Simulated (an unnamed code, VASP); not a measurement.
**One calculation of In2SbAs, two programs**

```
CELL_PARAMETERS angstrom
2.29970 1.32773 7.49877
-2.29970 1.32773 7.49877
0.00000 -2.65547 7.49877
ATOMIC_POSITIONS crystal
Sb 0.62469 0.62469 0.62469
In 0.49513 0.49513 0.49513
In 0.00491 0.00491 0.00491
As 0.12526 0.12526 0.12526
```

Change from the starting cell: volume scaled by 1.04.

Alike in both runs: task single point; functional PBEsol; k mesh 7 × 7 × 7; occupations fermi-dirac, width 0.05 eV; no spin polarisation.

|  | VASP | unnamed code |
| --- | --- | --- |
| version | VASP 6.6.1 | unnamed code |
| potentials or method | VASP PAW PBE potentials, release 64 (Sb, In_d, As), cutoff 500 eV | all-electron LAPW, scalar-relativistic |

|  | VASP | unnamed code | unnamed code less VASP |
| --- | --- | --- | --- |
| gap on the k mesh at the Fermi level (eV) | none | none | - |
| pressure (GPa) | -3.5 | -3.5 | -0.02 |
| rms of the force components (eV/Å) | 0.018 | 0.018 | -0.0002 |

VASP's potentials were made for PBE, not for PBEsol. Atom by atom the forces differ by 0.001 eV/Å (rms over components). A gap of «none» marks a metal or a gap that the smearing closes. The unnamed code ran all-electron here, and VASP with PAW potentials.

Spin-orbit coupling is off throughout.

Time and hardware:

|  | VASP | unnamed code |
| --- | --- | --- |
| wall time | not given | 78 s |
| run on | 1 core | 2 threads |
| processor | Intel Xeon Platinum 8375C (Ice Lake) | AMD EPYC 7R43 (Zen 3) |
| launch command | `mpirun -np 1 vasp_std > vasp.out` | `dft run input.yaml --threads 2 --pin off --max-ram 8192MiB --backend cpu --events-out ev --progress --plain --runs-dir out` |

Each run was timed once on a host shared with other jobs, which can slow it. A run may also have computed things that aren't shown. The unnamed code was a development build. These times show the scale of the cost.
